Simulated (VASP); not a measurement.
CrO2: single point with PBEsol

Crystal: CrO2.

```xyz
6
Lattice="2.5875 0.0000 0.0000 -1.2938 2.2409 0.0000 0.0000 0.0000 10.7204" Properties=species:S:1:pos:R:3 pbc="T T T"
Cr    1.2938    0.7470    2.6801
Cr    0.0000    1.4939    8.0403
O     1.2938    0.7470    6.8914
O     0.0000    1.4939    3.8290
O     1.2938    0.7470    9.1891
O     0.0000    1.4939    1.5312
```

```json
{
  "Program": "VASP 6.6.1",
  "Task": "single point",
  "Functional": "PBEsol",
  "Potentials or basis": "VASP PAW PBE potentials, release 64 (Cr_pv, O)",
  "Cutoff": "520 eV",
  "k mesh": "12 × 12 × 2",
  "Occupations": "gaussian, width 0.1 eV",
  "Spin": "no spin polarisation",
  "Dipole correction": "no",
  "Further INCAR settings": "ALGO = Normal; EDIFF = 1e-06; NBANDS = 33"
}
```

- Pressure: 1.1 GPa
- Largest force: 0.113 eV/Å
- Band gap on the k mesh: 0.28 eV (least direct gap 1.54 eV)

Forces in eV/Å, atoms in the order of the input:
```
Cr   0.000  0.000  0.000
Cr   0.000  0.000  0.000
O    0.000  0.000 -0.113
O    0.000  0.000  0.113
O    0.000  0.000  0.113
O    0.000  0.000 -0.113
```

Levels at points of the mesh, in eV from the valence-band top:
| k point | band 20 | band 21 | band 22 | band 23 | band 24 | band 25 | band 26 | band 27 | band 28 | band 29 |
| --- | --- | --- | --- | --- | --- | --- | --- | --- | --- | --- |
| (0.00, 0.00, 0.00) | -3.52 | -3.34 | -2.42 | -0.37 | 0.00 | 1.54 | 1.54 | 1.55 | 1.55 | 1.57 |
| (0.50, 0.00, 0.00) | -3.24 | -2.90 | -2.88 | -1.37 | -1.32 | 0.93 | 0.93 | 1.22 | 1.25 | 2.52 |
| (0.00, 0.00, 0.50) | -3.53 | -2.89 | -2.89 | -0.15 | -0.15 | 1.55 | 1.55 | 1.55 | 1.55 | 1.57 |
| (0.50, 0.00, 0.50) | -3.26 | -2.89 | -2.89 | -1.35 | -1.35 | 0.93 | 0.93 | 1.24 | 1.24 | 2.60 |

It took 40 s on 1 thread of Intel(R) Xeon(R) 6975P-C (Granite Rapids) (shared host), peak memory 0.21 GiB.

Caveat: semilocal functionals underestimate gaps, and a narrow one can read as zero; the PAW data sets were made with another functional, which shifts forces and pressure a little; the run has no spin polarisation. Spin polarisation is off, so any magnetic state and its effect on volume and gap are missing.
